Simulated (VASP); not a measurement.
# TaCl2F (P6_3/mmc) in VASP: notebook, part 2 of 2

VASP 6.6.1.

**3. Single point, PBE**

This run uses another cell than the first one, of 16.27 Å³/atom.

The input, INCAR:

```
ALGO     = Normal         # electronic algorithm
EDIFF    = 1E-6           # SCF threshold, eV
ENCUT    = 600            # plane-wave cutoff, eV
GGA      = PE             # functional
GGA_COMPAT= F            
ISIF     = 2              # what is computed and relaxed
ISMEAR   = 0              # smearing method
LASPH    = T              # aspherical terms in the spheres
LCHARG   = F              # write CHGCAR
LREAL    = F              # projectors in reciprocal space
LWAVE    = F              # write WAVECAR
NBANDS   = 42             # bands
NELM     = 120            # most SCF steps
PREC     = Accurate       # precision mode
SIGMA    = 0.15           # smearing width, eV
```

The input, KPOINTS:

```
k-points
0
Gamma
  4 4 1
```

The input, POSCAR:

```
TaCl2F
1.0
    3.2693682369      0.0000000000      0.0000000000
   -1.6346841185      2.8313559475      0.0000000000
    0.0000000000      0.0000000000     14.0632757065
Ta Cl F
2 4 2
Direct
    0.0000000000      0.0000000000      0.0000000000
    0.0000000000      0.0000000000      0.5000000000
    0.3333333333      0.6666666667      0.1167187593
    0.6666666667      0.3333333333      0.6167187593
    0.3333333333      0.6666666667      0.3832812407
    0.6666666667      0.3333333333      0.8832812407
    0.0000000000      0.0000000000      0.2500000000
    0.0000000000      0.0000000000      0.7500000000
```

Potentials or basis: VASP PAW PBE potentials, release 64 (Ta_pv, Cl, F).

The run is started by

```console
> cat potpaw_PBE.64/Ta_pv/POTCAR potpaw_PBE.64/Cl/POTCAR potpaw_PBE.64/F/POTCAR > POTCAR
> mpirun -np 1 vasp_std > vasp.out
```

OUTCAR:

```text
EDIFF = 1E-6
   ENCUT = 600
   GGA = PE
   ISIF = 2
   ISMEAR = 0
   LASPH = T
   LREAL = F
   NELM = 120
   PREC = Accurate

 ion  position               nearest neighbor table
   1  0.000  0.000  0.000-   3 2.50   6 2.50   6 2.50   3 2.50   6 2.50   3 2.50
   2  0.000  0.000  0.500-   4 2.50   5 2.50   4 2.50   5 2.50   4 2.50   5 2.50
   3  0.333  0.667  0.117-   1 2.50   1 2.50   1 2.50
   4  0.667  0.333  0.617-   2 2.50   2 2.50   2 2.50
   5  0.333  0.667  0.383-   2 2.50   2 2.50   2 2.50
   6  0.667  0.333  0.883-   1 2.50   1 2.50   1 2.50
   7  0.000  0.000  0.250-
   8  0.000  0.000  0.750-

  LATTYP: Found a hexagonal cell.
 ALAT       =     3.2693682369
 C/A-ratio  =     4.3015269885

  Lattice vectors:

 A1 = (   3.2693682369,   0.0000000000,   0.0000000000)
 A2 = (  -1.6346841185,   2.8313559475,   0.0000000000)
 A3 = (   0.0000000000,   0.0000000000,  14.0632757065)

Analysis of symmetry for initial positions (statically):
=====================================================================
 Subroutine PRICEL returns:
 Original cell was already a primitive cell.

 Routine SETGRP: Setting up the symmetry group for a
 hexagonal supercell.

 Subroutine GETGRP returns: Found 24 space group operations
 (whereof 12 operations were pure point group operations)
 out of a pool of 24 trial point group operations.

The static configuration has the point symmetry D_3d.
 The point group associated with its full space group is D_6h.

Analysis of symmetry for dynamics (positions and initial velocities):
=====================================================================
 Subroutine PRICEL returns:
 Original cell was already a primitive cell.

 Routine SETGRP: Setting up the symmetry group for a
 hexagonal supercell.

 Subroutine GETGRP returns: Found 24 space group operations
 (whereof 12 operations were pure point group operations)
 out of a pool of 24 trial point group operations.

The dynamic configuration has the point symmetry D_3d.
 The point group associated with its full space group is D_6h.

 Subroutine INISYM returns: Found 24 space group operations
 (whereof 12 operations are pure point group operations),
 and found     1 'primitive' translations

----------------------------------------------------------------------------------------

                                     Primitive cell

  volume of cell :     130.1802

  direct lattice vectors                    reciprocal lattice vectors
     3.269368237  0.000000000  0.000000000     0.305869491  0.176593833  0.000000000
    -1.634684119  2.831355948  0.000000000     0.000000000  0.353187666  0.000000000
     0.000000000  0.000000000 14.063275707     0.000000000  0.000000000  0.071107189

  length of vectors
     3.269368237  3.269368237 14.063275707     0.353187666  0.353187666  0.071107189

  position of ions in fractional coordinates (direct lattice)
     0.000000000  0.000000000  0.000000000
     0.000000000  0.000000000  0.500000000
     0.333333333  0.666666667  0.116718759
     0.666666667  0.333333333  0.616718759
     0.333333333  0.666666667  0.383281241
     0.666666667  0.333333333  0.883281241
[... 37 lines left out ...]

 Found      4 irreducible k-points:

 Following reciprocal coordinates:
            Coordinates               Weight
  0.000000  0.000000  0.000000      1.000000
  0.250000  0.000000  0.000000      6.000000
  0.500000  0.000000  0.000000      3.000000
  0.250000  0.250000  0.000000      6.000000
   k-points           NKPTS =      4   k-points in BZ     NKDIM =      4   number of bands    NBANDS=     42
   number of dos      NEDOS =    301   number of ions     NIONS =      8
   total plane-waves  NPLWV =  87808
   dimension x,y,z NGX =    28 NGY =   28 NGZ =  112
   dimension x,y,z NGXF=    56 NGYF=   56 NGZF=  224
   ions per type =               2   4   2
   NGX,Y,Z   is equivalent  to a cutoff of  14.24, 14.24, 13.24 a.u.
   NGXF,Y,Z  is equivalent  to a cutoff of  28.48, 28.48, 26.48 a.u.
 SYSTEM =  unknown system
   PREC   = accura    normal or accurate (medium, high low for compatibility)
   ISTART =      0    job   : 0-new  1-cont  2-samecut
   ICHARG =      2    charge: 1-file 2-atom 10-const
   ISPIN  =      1    spin polarized calculation?
   LNONCOLLINEAR =      F non collinear calculations
   LSORBIT =      F    spin-orbit coupling
   LASPH  =      T    aspherical Exc in radial PAW
   ENCUT  =  600.0 eV  44.10 Ry    6.64 a.u.   6.53  6.53 28.09*2*pi/ulx,y,z
   NELM   =    120;   NELMIN=  2; NELMDL= -5     # of ELM steps
   EDIFF  = 0.1E-05   stopping-criterion for ELM
   LREAL  =      F    real-space projection
   EDIFFG = 0.1E-04   stopping-criterion for IOM
   NSW    =      0    number of steps for IOM
   IBRION =     -1    ionic relax: 0-MD 1-quasi-New 2-CG
   NFREE  =      0    steps in history (QN), initial steepest desc. (CG)
   ISIF   =      2    stress and relaxation
   ISYM   =      2    0-nonsym 1-usesym 2-fastsym
   POTIM  = 0.5000    time-step for ionic-motion
   TEBEG  =    0.0;   TEEND  =   0.0 temperature during run
   PSTRESS=    0.0 pullay stress
   NELECT =      64.0000    total number of electrons
   NUPDOWN=      -1.0000    fix difference up-down
   EMIN   =  10.00;   EMAX   =-10.00  energy-range for DOS
   EFERMI =   0.00;   METHOD = LEGACY
   ISMEAR =     0;   SIGMA  =   0.15  broadening in eV -4-tet -1-fermi 0-gaus
   EFERMI_NEDOS =   21; number of points for ismear=-14 and -15
   IALGO  =     38    algorithm
   IMIX   =      4    mixing-type and parameters
     AMIX     =   0.40;   BMIX     =  1.00
     AMIX_MAG =   1.60;   BMIX_MAG =  1.00
  volume/ion in A,a.u.               =      16.27       109.81
  Fermi-wavevector in a.u.,A,eV,Ry     =   1.292072  2.441661 22.714230  1.669449
  Thomas-Fermi vector in A             =   2.423802
   LORBIT       =      0    0 simple, 1 ext, 2 COOP (PROOUT), +10 PAW based schemes
   GGA     = PE    functional components
   LHFCALC =     F    Hartree Fock is set to
   AEXX    =    0.0000 exact exchange contribution
   IVDW    =     0    specifies the selected vdW correction
   LEPSILON=     F    determine dielectric tensor
   LRPA    =     F    only Hartree local field effects (RPA)
 non-spin polarized calculation
 Gauss-broadening in eV      SIGMA  =   0.15
  energy-cutoff  :      600.00
  volume of cell :      130.18
 maximum number of plane-waves:      4369
 NGX is ok and might be reduce to    28
   NGX = 13   NGY = 13   NGZ = 57

 number of electron      64.0000018 magnetization

 Free energy of the ion-electron system (eV)
  ---------------------------------------------------
  ext. energy  EPLUGINS =         0.00000000
  ---------------------------------------------------
  free energy    TOTEN  =       -40.94673423 eV

  energy without entropy =      -40.86813216  energy(sigma->0) =      -40.90743319

 E-fermi :   4.6137     XC(G=0): -10.6389

 val. band max:        4.5550822411   @ k =   0.0000   0.0000   0.0000
 cond. band min:       4.6577645816   @ k =   0.2500   0.2500   0.0000
 fundamental gap:      0.1026823406
 Fermi energy:         4.6137470812

 k-point     1 :       0.0000    0.0000    0.0000
  band No.  band energies     occupation
      1     -31.1522      2.00000
      2     -31.1522      2.00000
      3     -30.9170      2.00000
      4     -30.9170      2.00000
      5     -30.9170      2.00000
      6     -30.9170      2.00000
[... 169 lines left out ...]
     41      10.0176      0.00000
     42      10.0561      0.00000

------------------------ aborting loop because EDIFF is reached ----------------------------------------

  FORCE on cell =-STRESS in cart. coord.  units (eV):
  Direction    XX          YY          ZZ          XY          YZ          ZX
  --------------------------------------------------------------------------------------
  -------------------------------------------------------------------------------------
  Total       -0.3593675     -0.3593675     -0.1637773      0.0000000      0.0000000      0.0000000
  in kB       -4.4228740     -4.4228740     -2.0156697      0.0000000      0.0000000      0.0000000
  external PRESSURE =      -3.6204726 kB  Pullay stress =       0.0000000 kB

 VOLUME and BASIS-vectors are now :
 -----------------------------------------------------------------------------
  energy-cutoff  :      600.00
  volume of cell :      130.18
      direct lattice vectors                 reciprocal lattice vectors
     3.269368237  0.000000000  0.000000000     0.305869491  0.176593833  0.000000000
    -1.634684119  2.831355948  0.000000000     0.000000000  0.353187666  0.000000000
     0.000000000  0.000000000 14.063275707     0.000000000  0.000000000  0.071107189

 POSITION                                       TOTAL-FORCE (eV/Angst)
 -----------------------------------------------------------------------------------
      0.00000      0.00000      0.00000        -0.000000     -0.000000     -0.000000
      0.00000      0.00000      7.03164        -0.000000     -0.000000     -0.000000
     -0.00000      1.88757      1.64145        -0.000000     -0.000000      0.027765
      1.63468      0.94379      8.67309         0.000000      0.000000      0.027765
     -0.00000      1.88757      5.39019         0.000000      0.000000     -0.027765
      1.63468      0.94379     12.42183         0.000000      0.000000     -0.027765
      0.00000      0.00000      3.51582        -0.000000     -0.000000     -0.000000
      0.00000      0.00000     10.54746        -0.000000     -0.000000     -0.000000
 -----------------------------------------------------------------------------------
    total drift:                               -0.000000      0.000000      0.000000

  FREE ENERGIE OF THE ION-ELECTRON SYSTEM (eV)
  ---------------------------------------------------
  free  energy   TOTEN  =       -40.9467342262 eV

  energy  without entropy=      -40.8681321606  energy(sigma->0) =      -40.90743319
```

Wall time 45 s (1 thread of Intel Xeon 8481C, shared host); peak memory 0.28 GiB.

What came out:

- Free energy: -40.9467 eV
- Pressure: -0.4 GPa
- Largest force: 0.028 eV/Å
- Band gap on the k mesh: zero (bands 32 and 33 overlap by 0.20 eV)

Forces on the atoms (eV/Å):
```
Ta   0.000  0.000  0.000
Ta   0.000  0.000  0.000
Cl   0.000  0.000  0.028
Cl   0.000  0.000  0.028
Cl   0.000  0.000 -0.028
Cl   0.000  0.000 -0.028
F    0.000  0.000  0.000
F    0.000  0.000  0.000
```

Stress tensor (GPa, compression positive):
```
-0.44  0.00  0.00
 0.00 -0.44  0.00
 0.00  0.00 -0.20
```

Caveat: the k points lie up to 0.55 Å⁻¹ apart; spin-orbit coupling is left out, which moves the levels of the heavy elements.

The gap in the log of VASP goes by the Fermi energy; the results here count the filled bands.